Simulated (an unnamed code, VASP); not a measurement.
# One calculation of KI, two programs

```
K I
1.0
     2.47140   -4.28014    0.00000
     2.47140    4.28014    0.00000
     0.00000    0.00000    8.59082
K I
2 2
Direct
  0.50000 0.50000 0.50000
  0.50000 0.50000 0.00000
  0.83340 0.16660 0.25000
  0.16660 0.83340 0.75000
```

Change from the starting cell: biaxial_xy strain +0.9%.

Alike in both runs: task single point; functional r2SCAN; k mesh 6 × 6 × 4; no spin polarisation.

```csv
,VASP,unnamed code
version,VASP 6.6.1,unnamed code
potentials or method,"VASP PAW PBE potentials, release 64 (K_sv, I)","plane waves, PAW"
plane-wave cutoff (eV),550,500
occupations,"gaussian, width 0.01 eV",fixed
valence electrons in the cell,32,52
```

```tsv
	VASP	unnamed code	unnamed code less VASP
gap on the k mesh at the Fermi level (eV)	4.47	4.47	+0.003
pressure (GPa)	-0.2	-0.2	0.00
```

VASP's potentials were made for PBE, not for r2SCAN. VASP's potentials hold 32 valence electrons a cell and the unnamed code's 52, so a difference there can come from the potentials and not from the codes.

Spin-orbit coupling is off throughout.

Run times:

|  | VASP | unnamed code |
| --- | --- | --- |
| wall time | not given | 17 s |
| run on | 1 core | 4 threads |
| processor | Intel Xeon Platinum 8488C (Sapphire Rapids) | Arm Neoverse N1 |
| launch command | `mpirun -np 1 vasp_std > vasp.out` | `dft run input.yaml --threads 4 --pin off --max-ram 3686MiB --backend cpu --events-out ev --progress --plain --runs-dir out` |

Each time is that of a single run on a shared host, so it is rough. A time includes anything else that the run computed. The unnamed code was a development build.
